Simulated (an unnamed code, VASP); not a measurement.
## One calculation of CuI, two programs

```
Cu I
1.0
     0.00000    2.93080    2.93080
     2.93080    0.00000    2.93080
     2.93080    2.93080    0.00000
Cu I
1 1
Cartesian
  0.0000 0.0000 0.0000
  1.4654 1.4654 1.4654
```

Alike in both runs: task single point; functional LDA; k mesh 8 × 8 × 8; occupations gaussian, width 0.02 eV; no spin polarisation.

```csv
,VASP,unnamed code
version,VASP 6.6.1,unnamed code
potentials or method,"VASP PAW LDA potentials, release 64 (Cu, I), cutoff 600 eV","scalar-relativistic, plane waves, PAW"
valence electrons in the cell,18,36
```

```tsv
	VASP	unnamed code	unnamed code less VASP
gap on the k mesh at the Fermi level (eV)	1.29	1.22	-0.062
least direct gap on the mesh (eV)	1.29	1.22	-0.062
pressure (GPa)	0.2	0.0	-0.26
```

LDA's correlation is that of Perdew and Zunger in VASP and of Perdew and Wang (1992) in the unnamed code. VASP's potentials hold 18 valence electrons a cell and the unnamed code's 36, so a difference there can come from the potentials and not from the codes.

Spin-orbit coupling is off throughout.

Cost of the runs:

- unnamed code: 2.9 s of wall time on 2 threads of an AMD EPYC 7R13 (Zen 3), started by `dft run input.yaml --threads 2 --pin off --max-ram 32768MiB --backend cpu --events-out ev --progress --plain --runs-dir out`.

Each time is that of a single run on a shared host, so it is rough. A time includes anything else that the run computed. The unnamed code was a development build. These times show the scale of the cost.
